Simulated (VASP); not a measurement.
# Zr3Co2As4 (C2/m) in VASP: single point with r2SCAN

Aim: the single point of Zr3Co2As4 with r2SCAN.

Program: VASP 6.6.1. These are calculated values, not measurements. Logs are shortened: lines on timing, memory, paths and dates and some standing lists are left out, and cuts for length are marked.

**1. The cell of the first run**

It takes space group C2/m (No. 12, monoclinic). Conventional cell: a = 15.018 Å, b = 3.993 Å, c = 6.415 Å, α = 90.00°, β = 113.15°, γ = 90.00°. Zr (site symmetry m) has 8 As at 2.97 to 3.50 Å and 3 Co at 3.06 to 3.14 Å and 7 Zr at 3.50 to 4.23 Å within 4.3 Å. Within 3.8 Å of Zr (site symmetry 2/m) lie 6 As at 2.85 to 2.92 Å and 4 Co at 3.34 Å and 2 Zr at 3.50 Å. Within 3.2 Å of Co (site symmetry m) lie 4 As at 2.30 to 2.38 Å and 2 Co at 2.98 Å and 3 Zr at 3.06 to 3.14 Å. Within 3.0 Å of As (site symmetry m) lie 3 Co at 2.30 to 2.33 Å and 3 Zr at 2.85 to 2.97 Å. As (site symmetry m) has 1 As at 2.20 Å and 1 Co at 2.38 Å and 6 Zr at 2.92 to 3.06 Å within 3.1 Å.

**2. Single point, r2SCAN**

File POSCAR:

```
Zr3Co2As4
1.0
    0.0000000000      3.9926800000      0.0000000000
    7.5091350000     -1.9963400000      0.0000000000
    2.5215350000      0.0000000000     -5.8982580000
Zr Co As
3 2 4
Direct
    0.1437000000      0.2874000000      0.4185600000
    0.8563000000      0.7126000000      0.5814400000
    0.0000000000      0.0000000000      0.0000000000
    0.3283800000      0.6567600000      0.9634100000
    0.6716200000      0.3432400000      0.0365900000
    0.2063800000      0.4127600000      0.8326700000
    0.7936200000      0.5872400000      0.1673300000
    0.4889500000      0.9779000000      0.6797200000
    0.5110500000      0.0221000000      0.3202800000
```

File INCAR.step1:

```
SYSTEM = Zr3Co2As4
  PREC = Accurate
  ENCUT = 520
  ISMEAR = -1
  SIGMA = 0.1172
  LREAL = .False.
  LASPH = .True.
  NELM = 100
  NBANDS = 47
  GGA = PE
  ALGO = Normal
  EDIFF = 1E-4
  LWAVE = .True.
  LCHARG = .False.
```

File INCAR.step2:

```
SYSTEM = Zr3Co2As4
  PREC = Accurate
  ENCUT = 520
  EDIFF = 1E-6
  ISMEAR = -1
  SIGMA = 0.1172
  LREAL = .False.
  LASPH = .True.
  NELM = 100
  ALGO = Normal
  ISIF = 2
  LWAVE = .False.
  LCHARG = .False.
  METAGGA = R2SCAN
  LMIXTAU = .True.
  NBANDS = 47
  ISTART = 1
```

File KPOINTS:

```
regular mesh
0
Gamma
  6 6 4
  0 0 0
```

Potentials or basis: VASP PAW PBE potentials, release 64 (Zr_sv, Co, As).

Launch:

```sh
$ cat potpaw_PBE.64/Zr_sv/POTCAR potpaw_PBE.64/Co/POTCAR potpaw_PBE.64/As/POTCAR > POTCAR
$ cp INCAR.step1 INCAR
$ mpirun -np 1 vasp_std > vasp.out
$ cp INCAR.step2 INCAR
$ mpirun -np 1 vasp_std > vasp.out
```

OUTCAR:

```text
SYSTEM = Zr3Co2As4
   PREC = Accurate
   ENCUT = 520
   EDIFF = 1E-6
   ISMEAR = -1
   LREAL = .False.
   LASPH = .True.
   NELM = 100
   ISIF = 2
   METAGGA = R2SCAN
   ISTART = 1

 ion  position               nearest neighbor table
   1  0.144  0.287  0.419-   7 2.97   7 2.97   8 3.02   8 3.02   9 3.06   9 3.06   5 3.06   5 3.06
                             4 3.14   6 3.15   3 3.50
   2  0.856  0.713  0.581-   6 2.97   6 2.97   9 3.02   9 3.02   8 3.06   8 3.06   4 3.06   4 3.06
                             5 3.14   7 3.15   3 3.50
   3  0.000  0.000  0.000-   6 2.85   7 2.85   9 2.92   8 2.92   9 2.92   8 2.92   4 3.34   5 3.34
                             4 3.34   5 3.34   2 3.50   1 3.50
   4  0.328  0.657  0.963-   6 2.30   7 2.33   7 2.33   8 2.38   5 2.98   5 2.98   2 3.06   2 3.06
                             1 3.14   3 3.34   3 3.34
   5  0.672  0.343  0.037-   7 2.30   6 2.33   6 2.33   9 2.38   4 2.98   4 2.98   1 3.06   1 3.06
                             2 3.14   3 3.34   3 3.34
   6  0.206  0.413  0.833-   4 2.30   5 2.33   5 2.33   3 2.85   2 2.97   2 2.97   1 3.15
   7  0.794  0.587  0.167-   5 2.30   4 2.33   4 2.33   3 2.85   1 2.97   1 2.97   2 3.15
   8  0.489  0.978  0.680-   9 2.20   4 2.38   3 2.92   3 2.92   1 3.02   1 3.02   2 3.06   2 3.06

   9  0.511  0.022  0.320-   8 2.20   5 2.38   3 2.92   3 2.92   2 3.02   2 3.02   1 3.06   1 3.06

  LATTYP: Found a base centered monoclinic cell.
 ALAT       =    15.0182700000
 B/A-ratio  =     0.2658548555
 C/A-ratio  =     0.4271223270
 COS(beta)  =    -0.3930907451

  Lattice vectors:

 A1 = (  -7.5091350000,  -1.9963400000,   0.0000000000)
 A2 = (  -7.5091350000,   1.9963400000,   0.0000000000)
 A3 = (   2.5215350000,   0.0000000000,  -5.8982580000)

Analysis of symmetry for initial positions (statically):
=====================================================================
 Subroutine PRICEL returns:
 Original cell was already a primitive cell.

 Routine SETGRP: Setting up the symmetry group for a
 base centered monoclinic supercell.

 Subroutine GETGRP returns: Found  4 space group operations
 (whereof  4 operations were pure point group operations)
 out of a pool of  4 trial point group operations.

The static configuration has the point symmetry C_2h.

Analysis of symmetry for dynamics (positions and initial velocities):
=====================================================================
 Subroutine PRICEL returns:
 Original cell was already a primitive cell.

 Routine SETGRP: Setting up the symmetry group for a
 base centered monoclinic supercell.

 Subroutine GETGRP returns: Found  4 space group operations
[... 127 lines left out ...]
   PSTRESS=    0.0 pullay stress
   NELECT =      74.0000    total number of electrons
   NUPDOWN=      -1.0000    fix difference up-down
   EMIN   =  10.00;   EMAX   =-10.00  energy-range for DOS
   EFERMI =   0.00;   METHOD = LEGACY
   ISMEAR =    -1;   SIGMA  =   0.12  broadening in eV -4-tet -1-fermi 0-gaus
   EFERMI_NEDOS =   21; number of points for ismear=-14 and -15
   IALGO  =     38    algorithm
   IMIX   =      4    mixing-type and parameters
     AMIX     =   0.40;   BMIX     =  1.00
     AMIX_MAG =   1.60;   BMIX_MAG =  1.00
  volume/ion in A,a.u.               =      19.65       132.60
  Fermi-wavevector in a.u.,A,eV,Ry     =   1.224502  2.313972 20.400631  1.499404
  Thomas-Fermi vector in A             =   2.359574
   LORBIT       =      0    0 simple, 1 ext, 2 COOP (PROOUT), +10 PAW based schemes
   METAGGA = R2SCAN    functional components
   LHFCALC =     F    Hartree Fock is set to
   AEXX    =    0.0000 exact exchange contribution
   IVDW    =     0    specifies the selected vdW correction
   LEPSILON=     F    determine dielectric tensor
   LRPA    =     F    only Hartree local field effects (RPA)
 non-spin polarized calculation
  energy-cutoff  :      520.00
  volume of cell :      176.84
 maximum number of plane-waves:      4791
 NGX is ok and might be reduce to    30
   NGX = 15   NGY = 29   NGZ = 23

 number of electron      73.9999996 magnetization

 Free energy of the ion-electron system (eV)
  ---------------------------------------------------
  ext. energy  EPLUGINS =         0.00000000
  ---------------------------------------------------
  free energy    TOTEN  =      -158.39981499 eV

  energy without entropy =     -158.12036617  energy(sigma->0) =     -158.26009058

 E-fermi :   7.7612     XC(G=0): -11.4878

 val. band max:        7.7463476677   @ k =   0.1667   0.3333   0.0000
 cond. band min:       7.7716713287   @ k =   0.1667  -0.3333   0.2500
 fundamental gap:      0.0253236611
 Fermi energy:         7.7612255450

 k-point     1 :       0.0000    0.0000    0.0000
  band No.  band energies     occupation
      1     -44.0716      2.00000
      2     -44.0690      2.00000
      3     -43.7871      2.00000
      4     -21.4499      2.00000
      5     -21.3960      2.00000
      6     -21.3676      2.00000
[... 1189 lines left out ...]
     46       9.7719      0.00000
     47      10.0148      0.00000

 [... further k-points ...]

------------------------ aborting loop because EDIFF is reached ----------------------------------------

  FORCE on cell =-STRESS in cart. coord.  units (eV):
  Direction    XX          YY          ZZ          XY          YZ          ZX
  --------------------------------------------------------------------------------------
  -------------------------------------------------------------------------------------
  Total      -16.6203332    -14.4687031     -6.4458634      0.0000000      0.0000000     -5.3643733
  in kB     -150.5816759   -131.0877189    -58.4000872      0.0000000      0.0000000    -48.6016927
  external PRESSURE =    -113.3564940 kB  Pullay stress =       0.0000000 kB

 VOLUME and BASIS-vectors are now :
 -----------------------------------------------------------------------------
  energy-cutoff  :      520.00
  volume of cell :      176.84
      direct lattice vectors                 reciprocal lattice vectors
     0.000000000  3.992680000  0.000000000     0.066585565  0.250458339  0.028465665
     7.509135000 -1.996340000  0.000000000     0.133171131  0.000000000  0.056931329
     2.521535000  0.000000000 -5.898258000     0.000000000  0.000000000 -0.169541583

 POSITION                                       TOTAL-FORCE (eV/Angst)
 -----------------------------------------------------------------------------------
      3.21354      0.00000     -2.46877         0.142422      0.000000      0.245124
      6.81713      1.99634     -3.42948        -0.142422      0.000000     -0.245124
      0.00000      0.00000      0.00000        -0.000000      0.000000      0.000000
      7.36097      0.00000     -5.68244         0.342993     -0.000000      0.216631
      2.66970      1.99634     -0.21582        -0.342993      0.000000     -0.216631
      5.19908      0.00000     -4.91130        -1.132463     -0.000000      1.473775
      4.83159      1.99634     -0.98696         1.132463      0.000000     -1.473775
      9.05712      0.00000     -4.00916         1.438155      0.000000     -4.549949
      0.97355      1.99634     -1.88909        -1.438155      0.000000      4.549949
 -----------------------------------------------------------------------------------
    total drift:                               -0.000000     -0.000000      0.000000

  FREE ENERGIE OF THE ION-ELECTRON SYSTEM (eV)
  ---------------------------------------------------
  free  energy   TOTEN  =      -158.3998149941 eV

  energy  without entropy=     -158.1203661739  energy(sigma->0) =     -158.26009058
```

It took 19 min on 1 thread of Intel Xeon 6975P-C (Granite Rapids), shared host; peak memory 0.54 GiB.

What came out:

- Free energy: -158.3998 eV
- Pressure: -11.3 GPa
- Largest force: 4.772 eV/Å
- Band gap on the k mesh: zero (bands 37 and 38 overlap by 0.43 eV)

Forces on the atoms (eV/Å):
```
Zr   0.142  0.000  0.245
Zr  -0.142  0.000 -0.245
Zr   0.000  0.000  0.000
Co   0.343  0.000  0.217
Co  -0.343  0.000 -0.217
As  -1.132  0.000  1.474
As   1.132  0.000 -1.474
As   1.438  0.000 -4.550
As  -1.438  0.000  4.550
```

Caveat: the stress differs along the axes, from -15 to -6 GPa; the PAW data sets were made with another functional, which shifts forces and pressure a little; the run has no spin polarisation. Spin polarisation is off, so any magnetic state and its effect on volume and gap are missing.

The gap in the log of VASP goes by the Fermi energy; the results here count the filled bands.